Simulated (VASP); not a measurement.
# TaSe2 in VASP: single point with PBEsol+D3(BJ)

Aim: the single point of TaSe2 with PBEsol+D3(BJ).

All numbers are computed with VASP 6.6.1; they aren't measurements. Logs are shortened: lines on timing, memory, paths and dates and some standing lists are left out, and cuts for length are marked.

**1. The cell of the first run**

The cell holds a slab with vacuum, 3 atoms: a = 3.392 Å, b = 3.392 Å, c = 25.020 Å, α = 90.00°, β = 90.00°, γ = 120.00°.

**2. Single point, PBEsol+D3(BJ)**

Contents of INCAR:

```
SYSTEM = TaSe2
PREC = Accurate
ENCUT = 400
EDIFF = 1E-6
ISMEAR = 0
SIGMA = 0.04
LREAL = .FALSE.
LASPH = .TRUE.
NELM = 120
ALGO = Normal
ISIF = 2
LWAVE = .FALSE.
LCHARG = .FALSE.
LDIPOL = .TRUE.
IDIPOL = 3
DIPOL = 0.5 0.5 0.374
GGA = PS
IVDW = 12
NBANDS = 18
GGA_COMPAT = .FALSE.
NELMDL = -8
```

Contents of KPOINTS:

```
Automatic mesh
0
G
  12 12 1
  0 0 0
```

Contents of POSCAR:

```
TaSe2
1.0
    3.3921900613      0.0000000000      0.0000000000
   -1.6960950307      2.9377227675      0.0000000000
    0.0000000000      0.0000000000     25.0200000000
Se Ta
2 1
Direct
    0.6666666667      0.3333333333      0.3074923116
    0.6666666667      0.3333333333      0.4411303180
    0.3333333333      0.6666666667      0.3745653343
```

Potentials or basis: VASP PAW PBE potentials, release 64 (Se, Ta_pv).

On the command line:

```
$ cat potpaw_PBE.64/Se/POTCAR potpaw_PBE.64/Ta_pv/POTCAR > POTCAR
$ mpirun -np 1 vasp_std > vasp.out
```

OUTCAR:

```text
SYSTEM = TaSe2
   PREC = Accurate
   ENCUT = 400
   EDIFF = 1E-6
   ISMEAR = 0
   LREAL = .FALSE.
   LASPH = .TRUE.
   NELM = 120
   ISIF = 2
   GGA = PS
   IVDW = 12
   NELMDL = -8
 IVDW          = 12

 ion  position               nearest neighbor table
   1  0.667  0.333  0.307-   3 2.58   3 2.58   3 2.58
   2  0.667  0.333  0.441-   3 2.57   3 2.57   3 2.57
   3  0.333  0.667  0.375-   2 2.57   2 2.57   2 2.57   1 2.58   1 2.58   1 2.58

  LATTYP: Found a hexagonal cell.
 ALAT       =     3.3921900613
 C/A-ratio  =     7.3757659647

  Lattice vectors:

 A1 = (   3.3921900613,   0.0000000000,   0.0000000000)
 A2 = (  -1.6960950307,   2.9377227675,   0.0000000000)
 A3 = (   0.0000000000,   0.0000000000,  25.0200000000)

Analysis of symmetry for initial positions (statically):
=====================================================================
 Subroutine PRICEL returns:
 Original cell was already a primitive cell.

 Routine SETGRP: Setting up the symmetry group for a
 hexagonal supercell.

 Subroutine GETGRP returns: Found  6 space group operations
 (whereof  6 operations were pure point group operations)
 out of a pool of 24 trial point group operations.

The static configuration has the point symmetry C_3v.

Analysis of symmetry for dynamics (positions and initial velocities):
=====================================================================
 Subroutine PRICEL returns:
 Original cell was already a primitive cell.

 Routine SETGRP: Setting up the symmetry group for a
 hexagonal supercell.

 Subroutine GETGRP returns: Found  6 space group operations
 (whereof  6 operations were pure point group operations)
 out of a pool of 24 trial point group operations.

The dynamic configuration has the point symmetry C_3v.

 Subroutine INISYM returns: Found  6 space group operations
 (whereof  6 operations are pure point group operations),
 and found     1 'primitive' translations

----------------------------------------------------------------------------------------

                                     Primitive cell

  volume of cell :     249.3322

  direct lattice vectors                    reciprocal lattice vectors
     3.392190061  0.000000000  0.000000000     0.294794803  0.170199859  0.000000000
    -1.696095031  2.937722767  0.000000000     0.000000000  0.340399717  0.000000000
     0.000000000  0.000000000 25.020000000     0.000000000  0.000000000  0.039968026

  length of vectors
     3.392190061  3.392190061 25.020000000     0.340399717  0.340399717  0.039968026

  position of ions in fractional coordinates (direct lattice)
     0.666666667  0.333333333  0.307492312
     0.666666667  0.333333333  0.441130318
     0.333333333  0.666666667  0.374565334

  ion indices of the primitive-cell ions
   primitive index   ion index
                 1           1
                 2           2
                 3           3

----------------------------------------------------------------------------------------

 KPOINTS: Automatic mesh

Automatic generation of k-mesh.
 Grid dimensions read from file:
 generate k-points for:   12   12    1

 Generating k-lattice:

  Cartesian coordinates                     Fractional coordinates (reciprocal lattice)
     0.024566234  0.014183322  0.000000000     0.083333333  0.000000000  0.000000000
     0.000000000  0.028366643  0.000000000     0.000000000  0.083333333  0.000000000
     0.000000000  0.000000000  0.039968026     0.000000000  0.000000000  1.000000000

  Length of vectors
     0.028366643  0.028366643  0.039968026

  Shift w.r.t. Gamma in fractional coordinates (k-lattice)
     0.000000000  0.000000000  0.000000000

 Subroutine IBZKPT returns following result:
 ===========================================

 Found     19 irreducible k-points:

 Following reciprocal coordinates:
            Coordinates               Weight
  0.000000  0.000000  0.000000      1.000000
  0.083333  0.000000  0.000000      6.000000
  0.166667  0.000000  0.000000      6.000000
  0.250000  0.000000  0.000000      6.000000
  0.333333  0.000000  0.000000      6.000000
  0.416667  0.000000  0.000000      6.000000
[... 11 lines left out ...]
  0.333333  0.250000  0.000000     12.000000
  0.333333  0.333333  0.000000      2.000000
   k-points           NKPTS =     19   k-points in BZ     NKDIM =     19   number of bands    NBANDS=     18
   number of dos      NEDOS =    301   number of ions     NIONS =      3
   total plane-waves  NPLWV =  96768
   dimension x,y,z NGX =    24 NGY =   24 NGZ =  168
   dimension x,y,z NGXF=    48 NGYF=   48 NGZF=  336
   ions per type =               2   1
   NGX,Y,Z   is equivalent  to a cutoff of  11.76, 11.76, 11.16 a.u.
   NGXF,Y,Z  is equivalent  to a cutoff of  23.52, 23.52, 22.33 a.u.
 SYSTEM =  TaSe2
   PREC   = accura    normal or accurate (medium, high low for compatibility)
   ISTART =      0    job   : 0-new  1-cont  2-samecut
   ICHARG =      2    charge: 1-file 2-atom 10-const
   ISPIN  =      1    spin polarized calculation?
   LNONCOLLINEAR =      F non collinear calculations
   LSORBIT =      F    spin-orbit coupling
   LASPH  =      T    aspherical Exc in radial PAW
   ENCUT  =  400.0 eV  29.40 Ry    5.42 a.u.   5.53  5.53 40.80*2*pi/ulx,y,z
   NELM   =    120;   NELMIN=  2; NELMDL= -8     # of ELM steps
   EDIFF  = 0.1E-05   stopping-criterion for ELM
   LREAL  =      F    real-space projection
   EDIFFG = 0.1E-04   stopping-criterion for IOM
   NSW    =      0    number of steps for IOM
   IBRION =     -1    ionic relax: 0-MD 1-quasi-New 2-CG
   NFREE  =      0    steps in history (QN), initial steepest desc. (CG)
   ISIF   =      2    stress and relaxation
   ISYM   =      2    0-nonsym 1-usesym 2-fastsym
   POTIM  = 0.5000    time-step for ionic-motion
   TEBEG  =    0.0;   TEEND  =   0.0 temperature during run
   PSTRESS=    0.0 pullay stress
   NELECT =      23.0000    total number of electrons
   NUPDOWN=      -1.0000    fix difference up-down
   EMIN   =  10.00;   EMAX   =-10.00  energy-range for DOS
   EFERMI =   0.00;   METHOD = LEGACY
   ISMEAR =     0;   SIGMA  =   0.04  broadening in eV -4-tet -1-fermi 0-gaus
   EFERMI_NEDOS =   21; number of points for ismear=-14 and -15
   IALGO  =     38    algorithm
   IMIX   =      4    mixing-type and parameters
     AMIX     =   0.40;   BMIX     =  1.00
     AMIX_MAG =   1.60;   BMIX_MAG =  1.00
  volume/ion in A,a.u.               =      83.11       560.86
  Fermi-wavevector in a.u.,A,eV,Ry     =   0.739704  1.397838  7.444593  0.547162
  Thomas-Fermi vector in A             =   1.833931
   LORBIT       =      0    0 simple, 1 ext, 2 COOP (PROOUT), +10 PAW based schemes
   GGA     = PS    functional components
   LHFCALC =     F    Hartree Fock is set to
   AEXX    =    0.0000 exact exchange contribution
   IVDW    =    12    specifies the selected vdW correction
   LEPSILON=     F    determine dielectric tensor
   LRPA    =     F    only Hartree local field effects (RPA)
 non-spin polarized calculation
 Gauss-broadening in eV      SIGMA  =   0.04
  energy-cutoff  :      400.00
  volume of cell :      249.33
 maximum number of plane-waves:      4603
 NGX is ok and might be reduce to    24
   NGX = 11   NGY = 11   NGZ = 81

 dipolmoment           0.000000      0.000000      0.000304 electrons x Angstroem

 number of electron      23.0000003 magnetization

 dipolmoment           0.000000      0.000000     -0.001242 electrons x Angstroem

 Free energy of the ion-electron system (eV)
  ---------------------------------------------------
  ext. energy  EPLUGINS =         0.00000000
  ---------------------------------------------------
  free energy    TOTEN  =       -22.67191785 eV

  energy without entropy =      -22.67007674  energy(sigma->0) =      -22.67099730

 E-fermi :  -2.9788     XC(G=0):  -3.1111

 val. band max:       -3.0036720187   @ k =   0.2500   0.1667   0.0000
 cond. band min:      -2.8635513702   @ k =   0.1667   0.0833   0.0000
 fundamental gap:      0.1401206485
 Fermi energy:        -2.9788419529

 k-point     1 :       0.0000    0.0000    0.0000
  band No.  band energies     occupation
      1     -37.3985      2.00000
      2     -37.2935      2.00000
      3     -37.2935      2.00000
      4     -17.1639      2.00000
      5     -15.8923      2.00000
      6      -8.5738      2.00000
[... 10 lines left out ...]
     17       1.4299      0.00000
     18       2.2102      0.00000

 k-point     2 :       0.0833    0.0000    0.0000
  band No.  band energies     occupation
      1     -37.3950      2.00000
      2     -37.3106      2.00000
      3     -37.2974      2.00000
      4     -17.0683      2.00000
      5     -15.8508      2.00000
      6      -8.4486      2.00000
[... 10 lines left out ...]
     17       1.9071      0.00000
     18       2.3449      0.00000

 k-point     3 :       0.1667    0.0000    0.0000
  band No.  band energies     occupation
      1     -37.3856      2.00000
      2     -37.3571      2.00000
      3     -37.3081      2.00000
      4     -16.7961      2.00000
      5     -15.7326      2.00000
      6      -8.1002      2.00000
[... 10 lines left out ...]
     17       2.4944      0.00000
     18       2.7148      0.00000

 k-point     4 :       0.2500    0.0000    0.0000
  band No.  band energies     occupation
      1     -37.4198      2.00000
      2     -37.3727      2.00000
      3     -37.3227      2.00000
      4     -16.3920      2.00000
      5     -15.5584      2.00000
      6      -7.6658      2.00000
[... 10 lines left out ...]
     17       2.9959      0.00000
     18       3.2813      0.00000

 k-point     5 :       0.3333    0.0000    0.0000
  band No.  band energies     occupation
      1     -37.4817      2.00000
      2     -37.3598      2.00000
      3     -37.3372      2.00000
      4     -15.9373      2.00000
      5     -15.3663      2.00000
      6      -7.9092      2.00000
[... 10 lines left out ...]
     17       3.2259      0.00000
     18       3.9374      0.00000

 k-point     6 :       0.4167    0.0000    0.0000
  band No.  band energies     occupation
      1     -37.5266      2.00000
      2     -37.3503      2.00000
      3     -37.3478      2.00000
      4     -15.5582      2.00000
      5     -15.2113      2.00000
      6      -8.4841      2.00000
[... 10 lines left out ...]
     17       2.4331      0.00000
     18       4.1478      0.00000

 k-point     7 :       0.5000    0.0000    0.0000
  band No.  band energies     occupation
      1     -37.5429      2.00000
      2     -37.3517      2.00000
      3     -37.3468      2.00000
      4     -15.4062      2.00000
      5     -15.1507      2.00000
      6      -8.7122      2.00000
[... 10 lines left out ...]
     17       2.1908      0.00000
     18       4.3604      0.00000

 k-point     8 :       0.0833    0.0833    0.0000
  band No.  band energies     occupation
      1     -37.3886      2.00000
      2     -37.3416      2.00000
      3     -37.3056      2.00000
      4     -16.8843      2.00000
      5     -15.7708      2.00000
      6      -8.2097      2.00000
[... 10 lines left out ...]
     17       2.3720      0.00000
     18       2.5969      0.00000
[... 124 lines left out ...]
     17       3.9206      0.00000
     18       4.2125      0.00000

 k-point    15 :       0.3333    0.1667    0.0000
  band No.  band energies     occupation
      1     -37.5118      2.00000
      2     -37.3837      2.00000
      3     -37.3468      2.00000
      4     -15.4268      2.00000
      5     -15.1446      2.00000
      6      -8.1786      2.00000
[... 10 lines left out ...]
     17       3.0435      0.00000
     18       4.7501      0.00000

 k-point    16 :       0.4167    0.1667    0.0000
  band No.  band energies     occupation
      1     -37.5226      2.00000
      2     -37.3905      2.00000
      3     -37.3438      2.00000
      4     -15.2940      2.00000
      5     -15.0889      2.00000
      6      -8.3378      2.00000
[... 10 lines left out ...]
     17       2.4949      0.00000
     18       5.2131      0.00000

 k-point    17 :       0.2500    0.2500    0.0000
  band No.  band energies     occupation
      1     -37.4971      2.00000
      2     -37.3987      2.00000
      3     -37.3468      2.00000
      4     -15.4335      2.00000
      5     -15.1426      2.00000
      6      -7.9139      2.00000
[... 10 lines left out ...]
     17       3.6214      0.00000
     18       4.6574      0.00000

 k-point    18 :       0.3333    0.2500    0.0000
  band No.  band energies     occupation
      1     -37.5004      2.00000
      2     -37.4235      2.00000
      3     -37.3421      2.00000
      4     -15.2290      2.00000
      5     -15.0518      2.00000
      6      -7.9375      2.00000
[... 10 lines left out ...]
     17       3.1250      0.00000
     18       4.4594      0.00000

 k-point    19 :       0.3333    0.3333    0.0000
  band No.  band energies     occupation
      1     -37.4822      2.00000
      2     -37.4520      2.00000
      3     -37.3404      2.00000
      4     -15.1555      2.00000
      5     -15.0157      2.00000
      6      -7.7256      2.00000
[... 10 lines left out ...]
     17       3.3368      0.00000
     18       3.8595      0.00000

------------------------ aborting loop because EDIFF is reached ----------------------------------------

 vacuum level on the upper side and lower side of the slab       (xc-potential included)        -0.020         0.002

 Edisp (eV)   -0.82799

 E8    (eV) :    -0.5820

  FORCE on cell =-STRESS in cart. coord.  units (eV):
  Direction    XX          YY          ZZ          XY          YZ          ZX
  --------------------------------------------------------------------------------------
  -------------------------------------------------------------------------------------
  Total       0.11713     0.11713     0.16968    -0.00000     0.00000     0.00000
  in kB       0.75267     0.75267     1.09037    -0.00000     0.00000     0.00000
  external pressure =        0.87 kB  Pullay stress =        0.00 kB

 VOLUME and BASIS-vectors are now :
 -----------------------------------------------------------------------------
  energy-cutoff  :      400.00
  volume of cell :      249.33
      direct lattice vectors                 reciprocal lattice vectors
     3.392190061  0.000000000  0.000000000     0.294794803  0.170199859  0.000000000
    -1.696095031  2.937722767  0.000000000     0.000000000  0.340399717  0.000000000
     0.000000000  0.000000000 25.020000000     0.000000000  0.000000000  0.039968026

 POSITION                                       TOTAL-FORCE (eV/Angst)
 -----------------------------------------------------------------------------------
      1.69610      0.97924      7.69346         0.000000     -0.000000      0.009405
      1.69610      0.97924     11.03708         0.000000      0.000000      0.129383
     -0.00000      1.95848      9.37162        -0.000000      0.000000     -0.138788
 -----------------------------------------------------------------------------------
    total drift:                                0.000000     -0.000000     -0.000835

  FREE ENERGIE OF THE ION-ELECTRON SYSTEM (eV)
  ---------------------------------------------------
  free  energy   TOTEN  =       -23.4999091404 eV

  energy  without entropy=      -23.4980680287  energy(sigma->0) =      -23.49898858

 vacuum level on the upper side and lower side of the slab         2.431         2.456
```

Wall time 40 s (1 thread of Intel Xeon 6975P-C (Granite Rapids), shared host); peak memory 0.31 GiB.

Results:

```yaml
Free_energy: -23.4999 eV
Largest_force: 0.139 eV/Å
Band_gap_on_the_k_mesh: zero (an odd number of electrons rules out a gap without spin polarisation)
Dispersion_energy_per_atom: -0.276 eV
```

Forces on the atoms (eV/Å):
```
Se   0.000  0.000  0.009
Se   0.000  0.000  0.129
Ta   0.000  0.000 -0.139
```

Caveat: the PAW data sets were made with another functional, which shifts forces and pressure a little; spin-orbit coupling is left out, which moves the levels of the heavy elements.
